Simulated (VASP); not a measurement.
# TaWC2 (R-3m) in VASP: a series of runs

TaWC2 is run at these levels: LDA+U; tasks: single point.

Program: VASP 6.6.1. These are calculated values, not measurements. Logs are shortened: lines on timing, memory, paths and dates and some standing lists are left out, and cuts for length are marked.

### 1 The cell of the first run

Symmetry: R-3m, No. 166, trigonal system. Conventional cell: a = 3.144 Å, b = 3.144 Å, c = 15.305 Å, α = 90.00°, β = 90.00°, γ = 120.00°. Within 2.9 Å of W (site symmetry -3m) lie 6 C at 2.21 Å. Ta (site symmetry -3m) has 6 C at 2.23 Å within 2.9 Å. C (site symmetry 3m) has 3 W at 2.21 Å and 3 Ta at 2.23 Å within 2.9 Å.

### 2 Single point, LDA+U

The input, INCAR:

```
ALGO = Normal
EDIFF = 1E-6
ENCUT = 700
GGA = CA
GGA_COMPAT = F
ISIF = 2
ISMEAR = -1
LASPH = T
LCHARG = F
LDAU = T
LDAUJ = 0 0 0
LDAUL = 2 2 -1
LDAUPRINT = 1
LDAUTYPE = 2
LDAUU = 5 5 0
LMAXMIX = 4
LREAL = F
LWAVE = F
NBANDS = 26
NELM = 200
PREC = Accurate
SIGMA = 0.05
```

The input, KPOINTS:

```
k-points
0
Gamma
  10 10 10
```

The input, POSCAR:

```
TaWC2
1.0
    1.5718551461      0.9075109917      5.1016196719
   -1.5718551461      0.9075109917      5.1016196719
    0.0000000000     -1.8150219835      5.1016196719
W Ta C
1 1 2
Direct
    0.0000000000      0.0000000000      0.0000000000
    0.5000000000      0.5000000000      0.5000000000
    0.2509330000      0.2509330000      0.2509330000
    0.7490670000      0.7490670000      0.7490670000
```

Potentials or basis: VASP PAW LDA potentials, release 64 (W_sv, Ta_sv_GW, C).

On the command line:

```console
$ cat potpaw_LDA.64/W_sv/POTCAR potpaw_LDA.64/Ta_sv_GW/POTCAR potpaw_LDA.64/C/POTCAR > POTCAR
$ mpirun -np 1 vasp_std > vasp.out
```

OUTCAR:

```text
EDIFF = 1E-6
   ENCUT = 700
   GGA = CA
   ISIF = 2
   ISMEAR = -1
   LASPH = T
   LREAL = F
   NELM = 200
   PREC = Accurate

 ion  position               nearest neighbor table
   1  0.000  0.000  0.000-   4 2.21   4 2.21   3 2.21   3 2.21   4 2.21   3 2.21   2 3.13   2 3.13
                             2 3.13   2 3.13   2 3.13   2 3.13
   2  0.500  0.500  0.500-   3 2.23   3 2.23   4 2.23   4 2.23   3 2.23   4 2.23   1 3.13   1 3.13
                             1 3.13   1 3.13   1 3.13   1 3.13
   3  0.251  0.251  0.251-   1 2.21   1 2.21   1 2.21   2 2.23   2 2.23   2 2.23
   4  0.749  0.749  0.749-   1 2.21   1 2.21   1 2.21   2 2.23   2 2.23   2 2.23

  LATTYP: Found a trigonal (rhomboedric) cell.
 ALAT       =     5.4148710120
 COS(alpha) =     0.8314693846

  Lattice vectors:

 A1 = (   1.5718551461,   0.9075109917,   5.1016196719)
 A2 = (  -1.5718551461,   0.9075109917,   5.1016196719)
 A3 = (   0.0000000000,  -1.8150219835,   5.1016196719)

Analysis of symmetry for initial positions (statically):
=====================================================================
 Subroutine PRICEL returns:
 Original cell was already a primitive cell.

 Routine SETGRP: Setting up the symmetry group for a
 trigonal (rhombohedral) supercell.

 Subroutine GETGRP returns: Found 12 space group operations
 (whereof 12 operations were pure point group operations)
 out of a pool of 12 trial point group operations.

The static configuration has the point symmetry D_3d.

Analysis of symmetry for dynamics (positions and initial velocities):
=====================================================================
 Subroutine PRICEL returns:
 Original cell was already a primitive cell.

 Routine SETGRP: Setting up the symmetry group for a
 trigonal (rhombohedral) supercell.

 Subroutine GETGRP returns: Found 12 space group operations
 (whereof 12 operations were pure point group operations)
 out of a pool of 12 trial point group operations.

The dynamic configuration has the point symmetry D_3d.

 Subroutine INISYM returns: Found 12 space group operations
 (whereof 12 operations are pure point group operations),
 and found     1 'primitive' translations

----------------------------------------------------------------------------------------

                                     Primitive cell

  volume of cell :      43.6640

  direct lattice vectors                    reciprocal lattice vectors
     1.571855146  0.907510992  5.101619672     0.318095469  0.183652505  0.065338727
    -1.571855146  0.907510992  5.101619672    -0.318095469  0.183652505  0.065338727
     0.000000000 -1.815021984  5.101619672     0.000000000 -0.367305009  0.065338727

  length of vectors
     5.414871012  5.414871012  5.414871012     0.373071198  0.373071198  0.373071198

  position of ions in fractional coordinates (direct lattice)
     0.000000000  0.000000000  0.000000000
     0.500000000  0.500000000  0.500000000
     0.250933000  0.250933000  0.250933000
     0.749067000  0.749067000  0.749067000

  ion indices of the primitive-cell ions
   primitive index   ion index
                 1           1
                 2           2
                 3           3
                 4           4

----------------------------------------------------------------------------------------

 KPOINTS: k-points

Automatic generation of k-mesh.
 Grid dimensions read from file:
 generate k-points for:   10   10   10

 Generating k-lattice:

  Cartesian coordinates                     Fractional coordinates (reciprocal lattice)
     0.031809547  0.018365250  0.006533873     0.100000000  0.000000000  0.000000000
    -0.031809547  0.018365250  0.006533873     0.000000000  0.100000000  0.000000000
     0.000000000 -0.036730501  0.006533873    -0.000000000 -0.000000000  0.100000000

  Length of vectors
     0.037307120  0.037307120  0.037307120
[... 39 lines left out ...]
   dimension x,y,z NGX =    48 NGY =   48 NGZ =   48
   dimension x,y,z NGXF=    96 NGYF=   96 NGZF=   96
   ions per type =               1   1   2
   NGX,Y,Z   is equivalent  to a cutoff of  14.74, 14.74, 14.74 a.u.
   NGXF,Y,Z  is equivalent  to a cutoff of  29.47, 29.47, 29.47 a.u.
 SYSTEM =  unknown system
   PREC   = accura    normal or accurate (medium, high low for compatibility)
   ISTART =      0    job   : 0-new  1-cont  2-samecut
   ICHARG =      2    charge: 1-file 2-atom 10-const
   ISPIN  =      1    spin polarized calculation?
   LNONCOLLINEAR =      F non collinear calculations
   LSORBIT =      F    spin-orbit coupling
   LASPH  =      T    aspherical Exc in radial PAW
   ENCUT  =  700.0 eV  51.45 Ry    7.17 a.u.  11.68 11.68 11.68*2*pi/ulx,y,z
   NELM   =    200;   NELMIN=  2; NELMDL= -5     # of ELM steps
   EDIFF  = 0.1E-05   stopping-criterion for ELM
   LREAL  =      F    real-space projection
[... 7 lines left out ...]
   TEBEG  =    0.0;   TEEND  =   0.0 temperature during run
   PSTRESS=    0.0 pullay stress
   NELECT =      35.0000    total number of electrons
   NUPDOWN=      -1.0000    fix difference up-down
   EMIN   =  10.00;   EMAX   =-10.00  energy-range for DOS
   EFERMI =   0.00;   METHOD = LEGACY
   ISMEAR =    -1;   SIGMA  =   0.05  broadening in eV -4-tet -1-fermi 0-gaus
   EFERMI_NEDOS =   21; number of points for ismear=-14 and -15
   IALGO  =     38    algorithm
   IMIX   =      4    mixing-type and parameters
     AMIX     =   0.40;   BMIX     =  1.00
     AMIX_MAG =   1.60;   BMIX_MAG =  1.00
  volume/ion in A,a.u.               =      10.92        73.66
  Fermi-wavevector in a.u.,A,eV,Ry     =   1.520745  2.873790 31.465703  2.312664
  Thomas-Fermi vector in A             =   2.629554
   LORBIT       =      0    0 simple, 1 ext, 2 COOP (PROOUT), +10 PAW based schemes
 LDA+U is selected, type is set to LDAUTYPE =  2
   angular momentum for each species LDAUL =     2    2   -1
   U (eV)           for each species LDAUU =   5.0  5.0  0.0
   J (eV)           for each species LDAUJ =   0.0  0.0  0.0
   GGA     = CA    functional components
   LHFCALC =     F    Hartree Fock is set to
   AEXX    =    0.0000 exact exchange contribution
   IVDW    =     0    specifies the selected vdW correction
   LEPSILON=     F    determine dielectric tensor
   LRPA    =     F    only Hartree local field effects (RPA)
 non-spin polarized calculation
  energy-cutoff  :      700.00
  volume of cell :       43.66
 maximum number of plane-waves:      1853
   NGX = 23   NGY = 23   NGZ = 23

atom =   1  type =  1  l = 2

 onsite density matrix

spin component  1

  0.3170 -0.0000 -0.0000 -0.0108 -0.0000
 -0.0000  0.3446 -0.0000  0.0000 -0.0108
 -0.0000 -0.0000  0.3335  0.0000  0.0000
 -0.0108  0.0000  0.0000  0.3446 -0.0000
 -0.0000 -0.0108  0.0000 -0.0000  0.3170

spin component  2

  0.3170 -0.0000 -0.0000 -0.0108 -0.0000
 -0.0000  0.3446 -0.0000  0.0000 -0.0108
 -0.0000 -0.0000  0.3335  0.0000  0.0000
 -0.0108  0.0000  0.0000  0.3446 -0.0000
 -0.0000 -0.0108  0.0000 -0.0000  0.3170

 occupancies and eigenvectors

  o =  0.3133  v = -0.9456  0.0000 -0.0000 -0.3253 -0.0000  0.0000  0.0000  0.0000  0.0000  0.0000      0.0000  0.0000  0.0000  0.0000  0.0000  0.0000  0.0000  0.0000  0.0000  0.0000
  o =  0.3133  v =  0.0000  0.0000  0.0000  0.0000  0.0000 -0.9456  0.0000 -0.0000 -0.3253 -0.0000      0.0000  0.0000  0.0000  0.0000  0.0000  0.0000  0.0000  0.0000  0.0000  0.0000
  o =  0.3133  v =  0.0000  0.3253 -0.0000 -0.0000  0.9456  0.0000  0.0000  0.0000  0.0000  0.0000      0.0000  0.0000  0.0000  0.0000  0.0000  0.0000  0.0000  0.0000  0.0000  0.0000
  o =  0.3133  v =  0.0000  0.0000  0.0000  0.0000  0.0000  0.0000  0.3253 -0.0000 -0.0000  0.9456      0.0000  0.0000  0.0000  0.0000  0.0000  0.0000  0.0000  0.0000  0.0000  0.0000
  o =  0.3335  v =  0.0000 -0.0000 -1.0000  0.0000 -0.0000  0.0000  0.0000  0.0000  0.0000  0.0000      0.0000  0.0000  0.0000  0.0000  0.0000  0.0000  0.0000  0.0000  0.0000  0.0000
  o =  0.3335  v =  0.0000  0.0000  0.0000  0.0000  0.0000  0.0000 -0.0000 -1.0000  0.0000 -0.0000      0.0000  0.0000  0.0000  0.0000  0.0000  0.0000  0.0000  0.0000  0.0000  0.0000
  o =  0.3483  v =  0.3253  0.0000 -0.0000 -0.9456 -0.0000  0.0000  0.0000  0.0000  0.0000  0.0000      0.0000  0.0000  0.0000  0.0000  0.0000  0.0000  0.0000  0.0000  0.0000  0.0000
  o =  0.3483  v =  0.0000  0.0000  0.0000  0.0000  0.0000  0.3253  0.0000 -0.0000 -0.9456 -0.0000      0.0000  0.0000  0.0000  0.0000  0.0000  0.0000  0.0000  0.0000  0.0000  0.0000
  o =  0.3483  v =  0.0000  0.0000  0.0000  0.0000  0.0000  0.0000 -0.9456  0.0000 -0.0000  0.3253      0.0000  0.0000  0.0000  0.0000  0.0000  0.0000  0.0000  0.0000  0.0000  0.0000
  o =  0.3483  v =  0.0000 -0.9456  0.0000 -0.0000  0.3253  0.0000  0.0000  0.0000  0.0000  0.0000      0.0000  0.0000  0.0000  0.0000  0.0000  0.0000  0.0000  0.0000  0.0000  0.0000

atom =   2  type =  2  l = 2

 onsite density matrix

spin component  1

  0.2260  0.0000 -0.0000  0.0345 -0.0000
  0.0000  0.2221 -0.0000 -0.0000  0.0345
 -0.0000 -0.0000  0.1976 -0.0000  0.0000
  0.0345 -0.0000 -0.0000  0.2221  0.0000
 -0.0000  0.0345  0.0000  0.0000  0.2260

spin component  2

  0.2260  0.0000 -0.0000  0.0345 -0.0000
  0.0000  0.2221 -0.0000 -0.0000  0.0345
 -0.0000 -0.0000  0.1976 -0.0000  0.0000
  0.0345 -0.0000 -0.0000  0.2221  0.0000
 -0.0000  0.0345  0.0000  0.0000  0.2260

 occupancies and eigenvectors

  o =  0.1894  v =  0.0000 -0.7267 -0.0000 -0.0000  0.6870  0.0000  0.0000  0.0000  0.0000  0.0000      0.0000  0.0000  0.0000  0.0000  0.0000  0.0000  0.0000  0.0000  0.0000  0.0000
  o =  0.1894  v =  0.0000  0.0000  0.0000  0.0000  0.0000  0.0000 -0.7267 -0.0000 -0.0000  0.6870      0.0000  0.0000  0.0000  0.0000  0.0000  0.0000  0.0000  0.0000  0.0000  0.0000
  o =  0.1894  v =  0.0000  0.0000  0.0000  0.0000  0.0000 -0.6870 -0.0000 -0.0000  0.7267  0.0000      0.0000  0.0000  0.0000  0.0000  0.0000  0.0000  0.0000  0.0000  0.0000  0.0000
  o =  0.1894  v = -0.6870 -0.0000 -0.0000  0.7267  0.0000  0.0000  0.0000  0.0000  0.0000  0.0000      0.0000  0.0000  0.0000  0.0000  0.0000  0.0000  0.0000  0.0000  0.0000  0.0000
  o =  0.1976  v =  0.0000 -0.0000  1.0000 -0.0000  0.0000  0.0000  0.0000  0.0000  0.0000  0.0000      0.0000  0.0000  0.0000  0.0000  0.0000  0.0000  0.0000  0.0000  0.0000  0.0000
  o =  0.1976  v =  0.0000  0.0000  0.0000  0.0000  0.0000  0.0000 -0.0000  1.0000 -0.0000  0.0000      0.0000  0.0000  0.0000  0.0000  0.0000  0.0000  0.0000  0.0000  0.0000  0.0000
  o =  0.2586  v = -0.7267 -0.0000 -0.0000 -0.6870 -0.0000  0.0000  0.0000  0.0000  0.0000  0.0000      0.0000  0.0000  0.0000  0.0000  0.0000  0.0000  0.0000  0.0000  0.0000  0.0000
  o =  0.2586  v =  0.0000  0.0000  0.0000  0.0000  0.0000 -0.7267 -0.0000 -0.0000 -0.6870 -0.0000      0.0000  0.0000  0.0000  0.0000  0.0000  0.0000  0.0000  0.0000  0.0000  0.0000
  o =  0.2586  v =  0.0000 -0.6870 -0.0000  0.0000 -0.7267  0.0000  0.0000  0.0000  0.0000  0.0000      0.0000  0.0000  0.0000  0.0000  0.0000  0.0000  0.0000  0.0000  0.0000  0.0000
  o =  0.2586  v =  0.0000  0.0000  0.0000  0.0000  0.0000  0.0000 -0.6870 -0.0000  0.0000 -0.7267      0.0000  0.0000  0.0000  0.0000  0.0000  0.0000  0.0000  0.0000  0.0000  0.0000

 number of electron      35.0000001 magnetization

 Free energy of the ion-electron system (eV)
  ---------------------------------------------------
  ext. energy  EPLUGINS =         0.00000000
  ---------------------------------------------------
  free energy    TOTEN  =       -40.59046942 eV

  energy without entropy =      -40.57719100  energy(sigma->0) =      -40.58383021

 E-fermi :  12.7038     XC(G=0): -13.7811

 val. band max:       12.6943130410   @ k =   0.5000   0.3000   0.0000
 cond. band min:      12.7062762543   @ k =  -0.3000   0.1000  -0.0000
 fundamental gap:      0.0119632132
 Fermi energy:        12.7038482738

 k-point     1 :       0.0000    0.0000    0.0000
  band No.  band energies     occupation
      1     -62.9205      2.00000
      2     -57.1114      2.00000
      3     -27.3956      2.00000
      4     -27.2318      2.00000
      5     -27.2318      2.00000
      6     -23.9049      2.00000
[... 685 lines left out ...]
     25      19.2849      0.00000
     26      19.8814      0.00000

 [... further k-points ...]
[... 5 lines left out ...]
  --------------------------------------------------------------------------------------
  -------------------------------------------------------------------------------------
  Total       -0.8653068     -0.8653068     -0.8415117     -0.0000000      0.0000000      0.0000000
  in kB      -31.7509662    -31.7509662    -30.8778462     -0.0000000      0.0000000      0.0000000
  external PRESSURE =     -31.4599262 kB  Pullay stress =       0.0000000 kB

 VOLUME and BASIS-vectors are now :
 -----------------------------------------------------------------------------
  energy-cutoff  :      700.00
  volume of cell :       43.66
      direct lattice vectors                 reciprocal lattice vectors
     1.571855146  0.907510992  5.101619672     0.318095469  0.183652505  0.065338727
    -1.571855146  0.907510992  5.101619672    -0.318095469  0.183652505  0.065338727
     0.000000000 -1.815021984  5.101619672     0.000000000 -0.367305009  0.065338727

 POSITION                                       TOTAL-FORCE (eV/Angst)
 -----------------------------------------------------------------------------------
      0.00000      0.00000      0.00000         0.000000      0.000000     -0.000000
      0.00000     -0.00000      7.65243         0.000000      0.000000     -0.000000
      0.00000     -0.00000      3.84049         0.000000     -0.000000      0.059763
      0.00000     -0.00000     11.46436         0.000000      0.000000     -0.059763
 -----------------------------------------------------------------------------------
    total drift:                                0.000000      0.000000     -0.000000

  FREE ENERGIE OF THE ION-ELECTRON SYSTEM (eV)
  ---------------------------------------------------
  free  energy   TOTEN  =       -40.5904694248 eV

  energy  without entropy=      -40.5771910035  energy(sigma->0) =      -40.58383021
```

It took 22 min on 1 thread of AMD EPYC, shared host; peak memory 0.4 GiB.

Results:

| Quantity | Value |
| --- | --- |
| Free energy | -40.5905 eV |
| Pressure | -3.1 GPa |
| Largest force | 0.060 eV/Å |
| Band gap on the k mesh | zero (an odd number of electrons rules out a gap without spin polarisation) |

Forces on the atoms (eV/Å):
```
W    0.000  0.000  0.000
Ta   0.000  0.000  0.000
C    0.000  0.000  0.060
C    0.000  0.000 -0.060
```

Eigenvalues of the final occupation matrices:
```
    site  spin  trace               eigenvalues
site 1 d     1   1.66  0.31 0.31 0.33 0.35 0.35
site 1 d     2   1.66  0.31 0.31 0.33 0.35 0.35
site 2 d     1   1.09  0.19 0.19 0.20 0.26 0.26
site 2 d     2   1.09  0.19 0.19 0.20 0.26 0.26
```

Caveat: the cell stands under tension; spin-orbit coupling is left out, which moves the levels of the heavy elements; an odd number of electrons without spin polarisation forces a metal; a magnetic or distorted state may lie lower; U without spin polarisation on a metal has little footing; the U is typed as a test and isn't derived for this compound.

### 3 Single point, LDA+U

The input, INCAR:

```
  ALGO = Normal
  EDIFF = 1E-6
  ENCUT = 700
  GGA_COMPAT = F
  ISIF = 2
  ISMEAR = -1
  LASPH = T
  LCHARG = F
  LDAU = T
  LDAUJ = 0 0 0
  LDAUL = 2 2 -1
  LDAUPRINT = 1
  LDAUTYPE = 2
  LDAUU = 3 3 0
  LMAXMIX = 4
  LREAL = F
  LWAVE = F
  NBANDS = 26
  NELM = 200
  PREC = Accurate
  SIGMA = 0.05
```

KPOINTS is that of step 2.

POSCAR is that of step 2.

Potentials or basis: VASP PAW LDA potentials, release 64 (W_sv, Ta_sv_GW, C).

On the command line:

```console
$ cat potpaw_LDA.64/W_sv/POTCAR potpaw_LDA.64/Ta_sv_GW/POTCAR potpaw_LDA.64/C/POTCAR > POTCAR
$ mpirun -np 1 vasp_std > vasp.out
```

Run time: 5.9 min. Hardware: 1 thread of Intel Xeon Platinum 8488C (Sapphire Rapids), shared host; peak memory 0.44 GiB.

Results (log left out):

```yaml
Free_energy: -44.5384 eV
Pressure: -8.2 GPa
Largest_force: 0.070 eV/Å
Band_gap_on_the_k_mesh: zero (an odd number of electrons rules out a gap without spin polarisation)
```

Forces on the atoms (eV/Å):
```
W    0.000  0.000  0.000
Ta   0.000  0.000  0.000
C    0.000  0.000  0.070
C    0.000  0.000 -0.070
```

Stress tensor (GPa, compression positive):
```
-8.26  0.00  0.00
 0.00 -8.26  0.00
 0.00  0.00 -8.15
```

Levels at points of the mesh, in eV from the Fermi level:
```
           k point  band 14  band 15  band 16  band 17  band 18  band 19  band 20  band 21  band 22  band 23
(0.00, 0.00, 0.00)    -2.12    -2.12    -1.98    -0.94    -0.94    -0.88    -0.18    -0.18     2.04     2.04
(0.50, 0.00, 0.00)    -5.51    -4.85    -4.47    -1.34    -0.71     1.51     2.14     3.25     3.69     4.96
(0.50, 0.50, 0.00)    -5.26    -5.10    -2.31    -2.25     1.30     1.70     1.82     2.56     3.60     3.72
(0.50, 0.50, 0.50)    -4.96    -4.37    -4.37    -0.96    -0.96     0.15     0.32     0.32     0.70     4.78
```

Eigenvalues of the final occupation matrices:
```tsv
site	spin	trace	eigenvalues
site 1 d	1	1.68	0.32 0.32 0.34 0.35 0.35
site 1 d	2	1.68	0.32 0.32 0.34 0.35 0.35
site 2 d	1	1.14	0.20 0.20 0.21 0.27 0.27
site 2 d	2	1.14	0.20 0.20 0.21 0.27 0.27
```

Caveat: the cell stands under tension; spin-orbit coupling is left out, which moves the levels of the heavy elements; an odd number of electrons without spin polarisation forces a metal; a magnetic or distorted state may lie lower; U without spin polarisation on a metal has little footing; the U is typed as a test and isn't derived for this compound.
